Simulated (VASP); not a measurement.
Here is a VASP 6.6.1 calculation.

File INCAR:

```
SYSTEM = Al2C3
ALGO = Normal
EDIFF = 1E-6
ENCUT = 600
GGA = PE
GGA_COMPAT = .False.
ISIF = 2
ISMEAR = 0
LASPH = .True.
LCHARG = .False.
LREAL = .False.
LWAVE = .False.
NBANDS = 17
NELM = 120
PREC = Accurate
SIGMA = 0.1
```

Contents of KPOINTS:

```
k-points
0
Gamma
  4 4 4
  0 0 0
```

File POSCAR:

```
Al2C3
1.0
    3.9093573551      0.0000000000      0.0000000000
    0.0000000000      3.9093573551      0.0000000000
    0.0000000000      0.0000000000      3.9093573551
Al C
2 3
Direct
    0.0000000000      0.0000000000      0.0000000000
    0.5000000000      0.5000000000      0.5000000000
    0.5000000000      0.0000000000      0.0000000000
    0.0000000000      0.5000000000      0.0000000000
    0.0000000000      0.0000000000      0.5000000000
```

Potentials or basis: VASP PAW PBE potentials, release 64 (Al, C).

Command:

```bash
$ cat potpaw_PBE.64/Al/POTCAR potpaw_PBE.64/C/POTCAR > POTCAR
$ mpirun -np 1 vasp_std > vasp.out
```

(1) Estimate the pressure.

(2) Estimate the band gap on the k mesh.

## Answers

(1) -0.4 GPa.

(2) zero (bands 9 and 10 overlap by 1.73 eV).

Caveat: the k points lie up to 0.40 Å⁻¹ apart, too coarse for converged energies and pressures of a metal.

Cost: the PBE single point behind this (5 atoms in its input) took 12 s of wall time on one MPI rank of Intel Xeon (Emerald Rapids). The host was shared with other jobs, which can slow a run.
